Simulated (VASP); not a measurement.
Crystal: SiO2.

```
Si O
1.0
     4.99300    0.00000    0.00000
     0.00000    4.99300    0.00000
     0.00000    0.00000    7.00500
Si O
4 8
Direct
  0.29665 0.29665 0.00000
  0.20335 0.79665 0.25000
  0.70335 0.70335 0.50000
  0.79665 0.20335 0.75000
  0.24060 0.09660 0.17468
  0.40340 0.74060 0.42468
  0.75940 0.90340 0.67468
  0.59660 0.25940 0.92468
  0.74060 0.40340 0.57532
  0.90340 0.75940 0.32532
  0.25940 0.59660 0.07532
  0.09660 0.24060 0.82532
```

| Property | Result |
| --- | --- |
| Program | VASP 6.6.1 |
| Task | relaxation of the atoms |
| Functional | PBE |
| Potentials or basis | VASP PAW PBE potentials, release 64 (Si, O) |
| Cutoff | 520 eV |
| k mesh | 5 × 5 × 3 |
| Occupations | fermi-dirac, width 0.02 eV |
| Spin | no spin polarisation |

At the start: pressure 7.7 GPa; volume 14.55 Å³/atom.

Q: How do energy, volume and symmetry change on relaxing?

A: Over 20 steps the energy falls by 13.3 meV/atom at a fixed cell; space group P4_12_12 (No. 92, to 0.1 Å) before and after.

The path:
```csv
step,energy change (eV),largest force (eV/Å),pressure (GPa)
1,0.0000,0.4687,7.69
2,-0.0587,0.4634,6.03
3,-0.0655,0.7468,5.25
4,-0.0892,0.6308,4.60
5,-0.1231,0.3124,2.71
6,-0.1234,0.2788,2.49
7,-0.1269,0.2390,2.49
8,-0.1357,0.1604,2.47
9,-0.1448,0.2459,2.44
10,-0.1489,0.1465,2.39
11,-0.1514,0.0969,2.31
12,-0.1514,0.1063,2.31
13,-0.1526,0.0941,2.21
14,-0.1554,0.0895,1.93
15,-0.1568,0.0809,1.36
16,-0.1569,0.0830,1.50
17,-0.1581,0.0633,1.37
18,-0.1583,0.0963,1.26
19,-0.1589,0.0533,1.17
20,-0.1593,0.0076,1.04
```

Final structure:
```cif
data_structure
_symmetry_space_group_name_H-M 'P 1'
_symmetry_Int_Tables_number 1
_cell_length_a 4.9930
_cell_length_b 4.9930
_cell_length_c 7.0050
_cell_angle_alpha 90.000
_cell_angle_beta 90.000
_cell_angle_gamma 90.000
_cell_volume 174.63
loop_
_atom_site_label
_atom_site_type_symbol
_atom_site_fract_x
_atom_site_fract_y
_atom_site_fract_z
_atom_site_occupancy
Si1 Si 0.30242 0.30242 0.00000 1
Si2 Si 0.19758 0.80242 0.25000 1
Si3 Si 0.69758 0.69758 0.50000 1
Si4 Si 0.80242 0.19758 0.75000 1
O1 O 0.23811 0.11082 0.18192 1
O2 O 0.38918 0.73811 0.43192 1
O3 O 0.76189 0.88918 0.68192 1
O4 O 0.61082 0.26189 0.93192 1
O5 O 0.73811 0.38918 0.56808 1
O6 O 0.88918 0.76189 0.31808 1
O7 O 0.26189 0.61082 0.06808 1
O8 O 0.11082 0.23811 0.81808 1
```

Time and hardware: the PBE relaxation behind this (12 atoms in its input) took 14 min of wall time on one MPI rank of Intel Xeon Platinum 8488C (Sapphire Rapids). Command: `mpirun -np 1 vasp_std > vasp.out`. The host was shared with other jobs, which can slow a run.
